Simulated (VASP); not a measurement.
# Os (I4/mmm) in VASP: single point with r2SCAN

Aim: the single point of Os with r2SCAN.

All numbers are computed with VASP 6.6.1; they aren't measurements. Logs are shortened: lines on timing, memory, paths and dates and some standing lists are left out, and cuts for length are marked.

### Step 1. The cell of the first run

Symmetry: I4/mmm, No. 139, tetragonal system. Conventional cell: a = 2.751 Å, b = 2.751 Å, c = 3.715 Å, α = 90.00°, β = 90.00°, γ = 90.00°. Within 3.5 Å of Os (site symmetry 4/mmm) lie 12 Os at 2.69 to 2.75 Å.

### Step 2. Single point, r2SCAN (strain -0.0450 x Voigt [1, 0, 0, 0, 0, 0])

Contents of POSCAR:

```
Os
1.0
    0.0000000000      1.9450000000      1.9450000000
    1.8574750000      0.0000000000      1.9450000000
    1.8574750000      1.9450000000      0.0000000000
Os
1
Direct
    0.0000000000      0.0000000000      0.0000000000
```

Contents of INCAR.step1:

```
  PREC = Accurate
  ENCUT = 620
  ISMEAR = 0
  SIGMA = 0.15
  LREAL = False
  LASPH = True
  NELM = 120
  NBANDS = 14
  GGA = PE
  ALGO = Normal
  EDIFF = 1E-5
  LWAVE = True
  LCHARG = False
  GGA_COMPAT = False
```

Contents of INCAR.step2:

```
  PREC = Accurate
  ENCUT = 620
  EDIFF = 1E-6
  ISMEAR = 0
  SIGMA = 0.15
  LREAL = False
  LASPH = True
  NELM = 120
  ALGO = Normal
  ISIF = 2
  LWAVE = False
  LCHARG = False
  METAGGA = R2SCAN
  LMIXTAU = True
  NBANDS = 14
  ISTART = 1
  GGA_COMPAT = False
```

Contents of KPOINTS:

```
regular mesh
0
Gamma
  20 20 20
```

Potentials or basis: VASP PAW PBE potentials, release 64 (Os_sv_GW).

The run is started by

```
$ cat potpaw_PBE.64/Os_sv_GW/POTCAR > POTCAR
$ cp INCAR.step1 INCAR
$ mpirun -np 1 vasp_std > vasp.out
$ cp INCAR.step2 INCAR
$ mpirun -np 1 vasp_std > vasp.out
```

OUTCAR:

```text
PREC = Accurate
   ENCUT = 620
   EDIFF = 1E-6
   ISMEAR = 0
   LREAL = False
   LASPH = True
   NELM = 120
   ISIF = 2
   METAGGA = R2SCAN
   ISTART = 1

 ion  position               nearest neighbor table
   1  0.000  0.000  0.000-

  LATTYP: Found a body centered tetragonal cell.
 ALAT       =     2.7506453788
 C/A-ratio  =     1.3505739521

  Lattice vectors:

 A1 = (  -1.8574750000,   0.0000000000,  -1.9450000000)
 A2 = (  -1.8574750000,   0.0000000000,   1.9450000000)
 A3 = (   1.8574750000,   1.9450000000,   0.0000000000)

Analysis of symmetry for initial positions (statically):
=====================================================================
 Subroutine PRICEL returns:
 Original cell was already a primitive cell.

 Routine SETGRP: Setting up the symmetry group for a
 body centered tetragonal supercell.

 Subroutine GETGRP returns: Found 16 space group operations
 (whereof 16 operations were pure point group operations)
 out of a pool of 16 trial point group operations.

The static configuration has the point symmetry D_4h.

Analysis of symmetry for dynamics (positions and initial velocities):
=====================================================================
 Subroutine PRICEL returns:
 Original cell was already a primitive cell.

 Routine SETGRP: Setting up the symmetry group for a
 body centered tetragonal supercell.

 Subroutine GETGRP returns: Found 16 space group operations
 (whereof 16 operations were pure point group operations)
 out of a pool of 16 trial point group operations.

The dynamic configuration has the point symmetry D_4h.

 Subroutine INISYM returns: Found 16 space group operations
 (whereof 16 operations are pure point group operations),
 and found     1 'primitive' translations

----------------------------------------------------------------------------------------

                                     Primitive cell

  volume of cell :      14.0537

  direct lattice vectors                    reciprocal lattice vectors
     0.000000000  1.945000000  1.945000000    -0.269182627  0.257069409  0.257069409
     1.857475000  0.000000000  1.945000000     0.269182627 -0.257069409  0.257069409
     1.857475000  1.945000000  0.000000000     0.269182627  0.257069409 -0.257069409

  length of vectors
     2.750645379  2.689468047  2.689468047     0.452358982  0.452358982  0.452358982

  position of ions in fractional coordinates (direct lattice)
     0.000000000  0.000000000  0.000000000

  ion indices of the primitive-cell ions
   primitive index   ion index
                 1           1

----------------------------------------------------------------------------------------

 KPOINTS: regular mesh

Automatic generation of k-mesh.
 Grid dimensions read from file:
 generate k-points for:   20   20   20

 Generating k-lattice:

  Cartesian coordinates                     Fractional coordinates (reciprocal lattice)
    -0.013459131  0.012853470  0.012853470     0.050000000  0.000000000  0.000000000
     0.013459131 -0.012853470  0.012853470     0.000000000  0.050000000  0.000000000
     0.013459131  0.012853470 -0.012853470     0.000000000  0.000000000  0.050000000

  Length of vectors
     0.022617949  0.022617949  0.022617949

  Shift w.r.t. Gamma in fractional coordinates (k-lattice)
     0.000000000  0.000000000  0.000000000

 Subroutine IBZKPT returns following result:
 ===========================================

 Found    641 irreducible k-points:

 Following reciprocal coordinates:
            Coordinates               Weight
  0.000000  0.000000  0.000000      1.000000
  0.050000 -0.000000 -0.000000      8.000000
  0.100000 -0.000000 -0.000000      8.000000
  0.150000  0.000000  0.000000      8.000000
  0.200000 -0.000000 -0.000000      8.000000
  0.250000  0.000000  0.000000      8.000000
[... 16 lines left out ...]
 -0.400000  0.050000  0.000000     16.000000
 -0.350000  0.050000  0.000000     16.000000
 [... further k-points ...]
   k-points           NKPTS =    641   k-points in BZ     NKDIM =    641   number of bands    NBANDS=     14
   number of dos      NEDOS =    301   number of ions     NIONS =      1
   total plane-waves  NPLWV =  13824
   dimension x,y,z NGX =    24 NGY =   24 NGZ =   24
   dimension x,y,z NGXF=    48 NGYF=   48 NGZF=   48
   ions per type =               1
   NGX,Y,Z   is equivalent  to a cutoff of  14.51, 14.84, 14.84 a.u.
   NGXF,Y,Z  is equivalent  to a cutoff of  29.01, 29.67, 29.67 a.u.
 SYSTEM =  unknown system
   PREC   = accura    normal or accurate (medium, high low for compatibility)
   ISTART =      1    job   : 0-new  1-cont  2-samecut
   ICHARG =      0    charge: 1-file 2-atom 10-const
   ISPIN  =      1    spin polarized calculation?
   LNONCOLLINEAR =      F non collinear calculations
   LSORBIT =      F    spin-orbit coupling
   LASPH  =      T    aspherical Exc in radial PAW
   ENCUT  =  620.0 eV  45.57 Ry    6.75 a.u.   5.58  5.46  5.46*2*pi/ulx,y,z
   NELM   =    120;   NELMIN=  2; NELMDL=  0     # of ELM steps
   EDIFF  = 0.1E-05   stopping-criterion for ELM
   LREAL  =      F    real-space projection
   EDIFFG = 0.1E-04   stopping-criterion for IOM
   NSW    =      0    number of steps for IOM
   IBRION =     -1    ionic relax: 0-MD 1-quasi-New 2-CG
   NFREE  =      0    steps in history (QN), initial steepest desc. (CG)
   ISIF   =      2    stress and relaxation
   ISYM   =      2    0-nonsym 1-usesym 2-fastsym
   POTIM  = 0.5000    time-step for ionic-motion
   TEBEG  =    0.0;   TEEND  =   0.0 temperature during run
   PSTRESS=    0.0 pullay stress
   NELECT =      16.0000    total number of electrons
   NUPDOWN=      -1.0000    fix difference up-down
   EMIN   =  10.00;   EMAX   =-10.00  energy-range for DOS
   EFERMI =   0.00;   METHOD = LEGACY
   ISMEAR =     0;   SIGMA  =   0.15  broadening in eV -4-tet -1-fermi 0-gaus
   EFERMI_NEDOS =   21; number of points for ismear=-14 and -15
   IALGO  =     38    algorithm
   IMIX   =      4    mixing-type and parameters
     AMIX     =   0.40;   BMIX     =  1.00
     AMIX_MAG =   1.60;   BMIX_MAG =  1.00
  volume/ion in A,a.u.               =      14.05        94.84
  Fermi-wavevector in a.u.,A,eV,Ry     =   1.709428  3.230350 39.758175  2.922143
  Thomas-Fermi vector in A             =   2.787913
   LORBIT       =      0    0 simple, 1 ext, 2 COOP (PROOUT), +10 PAW based schemes
   METAGGA = R2SCAN    functional components
   LHFCALC =     F    Hartree Fock is set to
   AEXX    =    0.0000 exact exchange contribution
   IVDW    =     0    specifies the selected vdW correction
   LEPSILON=     F    determine dielectric tensor
   LRPA    =     F    only Hartree local field effects (RPA)
 non-spin polarized calculation
 Gauss-broadening in eV      SIGMA  =   0.15
  energy-cutoff  :      620.00
  volume of cell :       14.05
 maximum number of plane-waves:       517
   NGX = 11   NGY = 11   NGZ = 11

 number of electron      16.0000000 magnetization

 Free energy of the ion-electron system (eV)
  ---------------------------------------------------
  ext. energy  EPLUGINS =         0.00000000
  ---------------------------------------------------
  free energy    TOTEN  =       -53.92006122 eV

  energy without entropy =      -53.91050958  energy(sigma->0) =      -53.91528540

 E-fermi :  13.3983     XC(G=0): -15.9838

 val. band max:       13.3954234149   @ k =  -0.1000   0.3000   0.2000
 cond. band min:      13.4023923877   @ k =   0.3500  -0.4500   0.1500
 fundamental gap:      0.0069689728
 Fermi energy:        13.3982807242

 k-point     1 :       0.0000    0.0000    0.0000
  band No.  band energies     occupation
      1     -75.2361      2.00000
      2     -33.4168      2.00000
      3     -33.4168      2.00000
      4     -33.4014      2.00000
      5       2.1162      2.00000
      6      10.0841      2.00000
      7      10.0841      2.00000
      8      10.7730      2.00000
      9      12.9619      1.99996
     10      13.8423      0.00003
     11      27.3429      0.00000
     12      32.8368      0.00000
     13      32.8368      0.00000
     14      34.5807      0.00000

 k-point     2 :       0.0500   -0.0000   -0.0000
  band No.  band energies     occupation
      1     -75.2333      2.00000
      2     -33.4423      2.00000
      3     -33.4216      2.00000
      4     -33.4084      2.00000
      5       2.2400      2.00000
      6      10.0551      2.00000
      7      10.1390      2.00000
      8      10.7784      2.00000
      9      12.9300      1.99999
     10      13.7906      0.00022
     11      27.5731      0.00000
     12      32.5573      0.00000
     13      33.0485      0.00000
     14      34.5007      0.00000

 k-point     3 :       0.1000   -0.0000   -0.0000
  band No.  band energies     occupation
      1     -75.2255      2.00000
      2     -33.5265      2.00000
      3     -33.4355      2.00000
      4     -33.4181      2.00000
      5       2.5999      2.00000
      6       9.9326      2.00000
      7      10.2827      2.00000
      8      10.8439      2.00000
      9      12.8640      2.00000
     10      13.6604      0.01345
     11      28.2145      0.00000
     12      31.6218      0.00000
     13      33.6696      0.00000
     14      34.8798      0.00000
[... 324 lines left out ...]
 k-point    23 :      -0.4000    0.0500    0.0000
  band No.  band energies     occupation
      1     -75.1304      2.00000
      2     -34.4767      2.00000
      3     -33.6167      2.00000
      4     -33.5201      2.00000
      5       5.4946      2.00000
      6       9.8138      2.00000
      7      10.6344      2.00000
      8      11.8701      2.00000
      9      15.1816      0.00000
     10      16.1640      0.00000
     11      23.9357      0.00000
     12      27.8049      0.00000
     13      33.9191      0.00000
     14      35.3664      0.00000

 k-point    24 :      -0.3500    0.0500    0.0000
  band No.  band energies     occupation
      1     -75.1413      2.00000
      2     -34.3726      2.00000
      3     -33.6005      2.00000
      4     -33.5055      2.00000
      5       5.4577      2.00000
      6       9.9746      2.00000
      7      10.7721      2.00000
      8      10.9120      2.00000
      9      14.5814      0.00000
     10      15.5829      0.00000
     11      25.1791      0.00000
     12      28.7632      0.00000
     13      34.9716      0.00000
     14      36.8437      0.00000

 [... further k-points ...]

------------------------ aborting loop because EDIFF is reached ----------------------------------------

  FORCE on cell =-STRESS in cart. coord.  units (eV):
  Direction    XX          YY          ZZ          XY          YZ          ZX
  --------------------------------------------------------------------------------------
  -------------------------------------------------------------------------------------
  Total        1.0001664     -0.4740493     -0.4740493     -0.0000000      0.0000000     -0.0000000
  in kB      114.0225271    -54.0433100    -54.0433100     -0.0000000      0.0000000     -0.0000000
  external PRESSURE =       1.9786357 kB  Pullay stress =       0.0000000 kB

 VOLUME and BASIS-vectors are now :
 -----------------------------------------------------------------------------
  energy-cutoff  :      620.00
  volume of cell :       14.05
      direct lattice vectors                 reciprocal lattice vectors
     0.000000000  1.945000000  1.945000000    -0.269182627  0.257069409  0.257069409
     1.857475000  0.000000000  1.945000000     0.269182627 -0.257069409  0.257069409
     1.857475000  1.945000000  0.000000000     0.269182627  0.257069409 -0.257069409

 POSITION                                       TOTAL-FORCE (eV/Angst)
 -----------------------------------------------------------------------------------
      0.00000      0.00000      0.00000         0.000000      0.000000      0.000000
 -----------------------------------------------------------------------------------
    total drift:                                0.000000     -0.000000     -0.000000

  FREE ENERGIE OF THE ION-ELECTRON SYSTEM (eV)
  ---------------------------------------------------
  free  energy   TOTEN  =       -53.9200612186 eV

  energy  without entropy=      -53.9105095814  energy(sigma->0) =      -53.91528540
```

Wall time 6.3 min (1 thread of Intel Xeon Platinum 8259CL at 2.50GHz (Skylake/Cascade Lake), shared host); peak memory 0.29 GiB.

Results:

* Free energy: -53.9201 eV
* Pressure: 0.2 GPa
* Band gap on the k mesh: zero (bands 8 and 9 overlap by 4.55 eV)

Caveat: the cell differs from its parent crystal (strain -0.0450 x Voigt [1, 0, 0, 0, 0, 0]); the stress differs along the axes, from -5 to 11 GPa; the PAW data sets were made with another functional, which shifts forces and pressure a little; spin-orbit coupling is left out, which moves the levels of the heavy elements.
